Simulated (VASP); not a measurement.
Input of a VASP 6.6.1 run:

File INCAR:

```
SYSTEM = ZnSe4
ALGO     = Normal         ! electronic algorithm
EDIFF    = 1E-6           ! SCF threshold, eV
ENCUT    = 500            ! plane-wave cutoff, eV
GGA      = PE             ! functional
GGA_COMPAT= .FALSE.      
ISIF     = 2              ! what is computed and relaxed
ISMEAR   = 0              ! smearing method
LASPH    = .TRUE.         ! aspherical terms in the spheres
LCHARG   = .FALSE.        ! write CHGCAR
LREAL    = .FALSE.        ! projectors in reciprocal space
LWAVE    = .FALSE.        ! write WAVECAR
NBANDS   = 47             ! bands
NELM     = 120            ! most SCF steps
PREC     = Accurate       ! precision mode
SIGMA    = 0.2            ! smearing width, eV
```

The input KPOINTS:

```
k-points
0
G
  6 6 2
  0 0 0
```

The input POSCAR:

```
ZnSe4
1.0
    0.0000000000     -3.9441040341      0.0000000000
   -4.0456664656      0.0000000000      0.1008616244
    1.0485765380      0.0000000000    -18.3000567567
Zn Se
2 8
Direct
    0.7500000000      0.2495311155      0.9988792264
    0.2500000000      0.7504688845      0.0011207736
    0.7500000000      0.6432936014      0.4798432555
    0.2500000000      0.3567063986      0.5201567445
    0.2500000000      0.7505674506      0.3234792989
    0.7500000000      0.0425726399      0.2856042201
    0.7500000000      0.2494325494      0.6765207011
    0.2500000000      0.9574273601      0.7143957799
    0.2500000000      0.2812578108      0.0840682369
    0.7500000000      0.7187421892      0.9159317631
```

Potentials or basis: VASP PAW PBE potentials, release 64 (Zn, Se).

Run with:

```bash
$ cat potpaw_PBE.64/Zn/POTCAR potpaw_PBE.64/Se/POTCAR > POTCAR
$ mpirun -np 1 vasp_std > vasp.out
```

Problem. Estimate the pressure.

Solution. 0.2 GPa.

Problem. What does it give for the largest force?

Solution. 0.089 eV/Å.

Problem. Predict the band gap on the k mesh.

Solution. Zero (bands 36 and 37 overlap by 0.02 eV).

Forces in eV/Å, atoms in the order of the input:
```
Zn   0.001  0.000  0.003
Zn  -0.001  0.000 -0.003
Se  -0.049  0.000  0.041
Se   0.049  0.000 -0.041
Se   0.059  0.000 -0.066
Se  -0.052  0.000  0.049
Se  -0.059  0.000  0.066
Se   0.052  0.000 -0.049
Se   0.000  0.000 -0.043
Se   0.000  0.000  0.043
```

Caveat: semilocal functionals underestimate gaps, and a narrow one can read as zero.

Time and hardware: the PBE single point behind this (10 atoms in its input) needed 6.6 min on one MPI rank of virtual AMD Turin. The host was shared with other jobs, which can slow a run.
